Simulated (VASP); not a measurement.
# Os (Cmmm) in VASP: relaxation of cell and atoms with PBE

Aim: the relaxation of cell and atoms of Os with PBE.

All numbers are computed with VASP 6.6.1; they aren't measurements. Logs are shortened: lines on timing, memory, paths and dates and some standing lists are left out, and cuts for length are marked.

## (1) The cell of the first run

The structure is orthorhombic, space group Cmmm (No. 65). Conventional cell: a = 3.114 Å, b = 3.784 Å, c = 2.537 Å, α = 90.00°, β = 90.00°, γ = 90.00°. Os (site symmetry mmm) has 8 Os at 2.45 to 3.11 Å within 3.2 Å.

The cell was generated, and may not be a known phase.

## (2) Relaxation of cell and atoms, PBE

Contents of INCAR:

```
SYSTEM = Os
PREC = Accurate
ENCUT = 600
EDIFF = 1E-7
ISMEAR = 0
SIGMA = 0.1
LREAL = .FALSE.
LASPH = .TRUE.
NELM = 120
ALGO = Normal
ISIF = 3
LWAVE = .FALSE.
LCHARG = .FALSE.
GGA = PE
IBRION = 2
NSW = 90
EDIFFG = -0.04
GGA_COMPAT = .FALSE.
NELMIN = 4
```

Contents of KPOINTS:

```
regular mesh
0
G
  8 8 6
  0 0 0
```

Contents of POSCAR:

```
Os
1.0
    1.5568545300     -1.8917627500      0.0000000000
    1.5568545300      1.8917627500      0.0000000000
    0.0000000000      0.0000000000      2.5372329800
Os
1
Direct
    0.0000000000      0.0000000000      0.5000000000
```

Potentials or basis: VASP PAW PBE potentials, release 64 (Os).

Run with:

```sh
$ cat potpaw_PBE.64/Os/POTCAR > POTCAR
$ mpirun -np 1 vasp_std > vasp.out
```

OUTCAR:

```text
SYSTEM = Os
   PREC = Accurate
   ENCUT = 600
   EDIFF = 1E-7
   ISMEAR = 0
   LREAL = .FALSE.
   LASPH = .TRUE.
   NELM = 120
   ISIF = 3
   GGA = PE
   IBRION = 2
   NSW = 90
   EDIFFG = -0.04
   NELMIN = 4

 ion  position               nearest neighbor table
   1  0.000  0.000  0.500-

  LATTYP: Found a base centered orthorhombic cell.
 ALAT       =     3.1137090600
 B/A-ratio  =     1.2151185056
 C/A-ratio  =     0.8148587203

  Lattice vectors:

 A1 = (   1.5568545300,  -1.8917627500,   0.0000000000)
 A2 = (   1.5568545300,   1.8917627500,   0.0000000000)
 A3 = (   0.0000000000,   0.0000000000,   2.5372329800)

Analysis of symmetry for initial positions (statically):
=====================================================================
 Subroutine PRICEL returns:
 Original cell was already a primitive cell.

 Routine SETGRP: Setting up the symmetry group for a
 base centered orthorhombic supercell.

 Subroutine GETGRP returns: Found  8 space group operations
 (whereof  8 operations were pure point group operations)
 out of a pool of  8 trial point group operations.

The static configuration has the point symmetry D_2h.

Analysis of symmetry for dynamics (positions and initial velocities):
=====================================================================
 Subroutine PRICEL returns:
 Original cell was already a primitive cell.

 Routine SETGRP: Setting up the symmetry group for a
 base centered orthorhombic supercell.

 Subroutine GETGRP returns: Found  8 space group operations
 (whereof  8 operations were pure point group operations)
 out of a pool of  8 trial point group operations.

The dynamic configuration has the point symmetry D_2h.

 Subroutine INISYM returns: Found  8 space group operations
 (whereof  8 operations are pure point group operations),
 and found     1 'primitive' translations

----------------------------------------------------------------------------------------

                                     Primitive cell

  volume of cell :      14.9453

  direct lattice vectors                    reciprocal lattice vectors
     1.556854530 -1.891762750  0.000000000     0.321160385 -0.264303756  0.000000000
     1.556854530  1.891762750  0.000000000     0.321160385  0.264303756  0.000000000
     0.000000000  0.000000000  2.537232980     0.000000000  0.000000000  0.394130144

[... 99 lines left out ...]
   IMIX   =      4    mixing-type and parameters
     AMIX     =   0.40;   BMIX     =  1.00
     AMIX_MAG =   1.60;   BMIX_MAG =  1.00
  volume/ion in A,a.u.               =      14.95       100.86
  Fermi-wavevector in a.u.,A,eV,Ry     =   1.329239  2.511898 24.039819  1.766877
  Thomas-Fermi vector in A             =   2.458417
   LORBIT       =      0    0 simple, 1 ext, 2 COOP (PROOUT), +10 PAW based schemes
   GGA     = PE    functional components
   LHFCALC =     F    Hartree Fock is set to
   AEXX    =    0.0000 exact exchange contribution
   IVDW    =     0    specifies the selected vdW correction
   LEPSILON=     F    determine dielectric tensor
   LRPA    =     F    only Hartree local field effects (RPA)
 conjugate gradient relaxation of ions
 non-spin polarized calculation
 Gauss-broadening in eV      SIGMA  =   0.10
  energy-cutoff  :      600.00
  volume of cell :       14.95
 maximum number of plane-waves:       512
   NGX =  9   NGY =  9   NGZ = 11

--------------------------------------- Ionic step        1  -------------------------------------------

 number of electron       7.9999999 magnetization

 Free energy of the ion-electron system (eV)
  ---------------------------------------------------
  ext. energy  EPLUGINS =         0.00000000
  ---------------------------------------------------
  free energy    TOTEN  =        -9.61187735 eV

  energy without entropy =       -9.60788048  energy(sigma->0) =       -9.60987891

------------------------ aborting loop because EDIFF is reached ----------------------------------------

  FORCE on cell =-STRESS in cart. coord.  units (eV):
  Direction    XX          YY          ZZ          XY          YZ          ZX
  --------------------------------------------------------------------------------------
  -------------------------------------------------------------------------------------
  Total        2.3173208      3.8912204      3.9481422      0.0000000      0.0000000      0.0000000
  in kB      248.4229418    417.1491494    423.2513143      0.0000000      0.0000000      0.0000000
  external PRESSURE =     362.9411352 kB  Pullay stress =       0.0000000 kB
[... 22 lines left out ...]
--------------------------------------- Ionic step        2  -------------------------------------------

 number of electron       7.9999999 magnetization

 E-fermi :   3.3790     XC(G=0): -11.0859

 val. band max:        3.3651315843   @ k =  -0.3750   0.3750   0.0000
 cond. band min:       3.4220382566   @ k =   0.3750   0.3750   0.1667
 fundamental gap:      0.0569066723
 Fermi energy:         3.3789988792

 k-point     1 :       0.0000    0.0000    0.0000
  band No.  band energies     occupation
      1      -3.5853      2.00000
      2      -0.1447      2.00000
      3       0.0375      2.00000
      4       3.8945      0.00000
      5       4.3133      0.00000
      6       4.5886      0.00000
      7      14.6458      0.00000
      8      17.1245      0.00000
[... 316 lines left out ...]
  FREE ENERGIE OF THE ION-ELECTRON SYSTEM (eV)
  ---------------------------------------------------
  free  energy   TOTEN  =        -9.7842414373 eV

  energy  without entropy=       -9.7806967522  energy(sigma->0) =       -9.78246909

[... ionic steps 4 to 28 ...]

--------------------------------------- Ionic step       29  -------------------------------------------

 number of electron       7.9999999 magnetization

------------------------ aborting loop because EDIFF is reached ----------------------------------------
[... 65 lines left out ...]
--------------------------------------- Ionic step       31  -------------------------------------------

 number of electron       7.9999999 magnetization

 Free energy of the ion-electron system (eV)
  ---------------------------------------------------
  ext. energy  EPLUGINS =         0.00000000
  ---------------------------------------------------
  free energy    TOTEN  =       -10.03223821 eV

  energy without entropy =      -10.02370914  energy(sigma->0) =      -10.02797368

 E-fermi :   7.9136     XC(G=0): -13.2665

 val. band max:        7.9124837485   @ k =   0.1250   0.0000   0.3333
 cond. band min:       7.9257276167   @ k =   0.1250   0.1250   0.5000
 fundamental gap:      0.0132438681
 Fermi energy:         7.9136228068

 k-point     1 :       0.0000    0.0000    0.0000
  band No.  band energies     occupation
      1      -2.0409      2.00000
      2       1.6963      2.00000
      3       5.3234      2.00000
      4       5.3319      2.00000
      5      10.3044      0.00000
      6      10.3054      0.00000
      7      22.3830      0.00000
      8      23.1941      0.00000
[... 281 lines left out ...]
  FREE ENERGIE OF THE ION-ELECTRON SYSTEM (eV)
  ---------------------------------------------------
  free  energy   TOTEN  =       -10.0322382109 eV

  energy  without entropy=      -10.0237091401  energy(sigma->0) =      -10.02797368

 reached required accuracy - stopping structural energy minimisation
```

Wall time 2.4 min (1 thread of Intel Xeon 8481C, shared host); peak memory 0.14 GiB.

Results:

* Free energy: -10.0322 eV
* Relaxed volume: 15.75 Å³/atom
* Relaxed cell: a = 2.675 Å, b = 2.675 Å, c = 2.542 Å, α = 90.00°, β = 90.00°, γ = 120.02°
* Space group after relaxing (to 0.1 Å): P6/mmm (No. 191)
* Pressure after relaxing: -0.1 GPa
* Band gap on the k mesh: zero (bands 4 and 5 overlap by 4.22 eV)

Stress tensor (GPa, compression positive):
```
-0.17  0.00  0.00
 0.00 -0.31  0.00
 0.00  0.00  0.31
```

Final structure:
```
Os
1.0
     1.33724   -2.31700    0.00000
     1.33724    2.31700    0.00000
     0.00000    0.00000    2.54211
Os
1
Cartesian
  0.0000 0.0000 1.2711
```

Levels at points of the mesh, in eV from the Fermi level:
| k point | band 2 | band 3 | band 4 | band 5 | band 6 | band 7 |
| --- | --- | --- | --- | --- | --- | --- |
| (0.00, 0.00, 0.00) | -6.22 | -2.59 | -2.58 | 2.39 | 2.39 | 14.47 |
| (0.50, 0.00, 0.00) | -5.32 | -0.91 | -0.38 | 1.67 | 2.96 | 7.81 |
| (0.50, 0.50, 0.00) | -5.33 | -0.91 | -0.39 | 1.67 | 2.95 | 7.80 |
| (0.00, 0.00, 0.50) | -1.88 | -1.87 | -1.51 | -0.74 | -0.74 | 7.28 |
| (0.50, 0.00, 0.50) | -5.43 | -1.99 | 3.27 | 4.33 | 5.37 | 5.57 |
| (0.50, 0.50, 0.50) | -5.43 | -1.99 | 3.27 | 4.32 | 5.37 | 5.57 |

Caveat: the k points lie up to 0.41 Å⁻¹ apart in the final cell, too coarse for converged energies and pressures of a metal; spin-orbit coupling is left out, which moves the levels of the heavy elements.
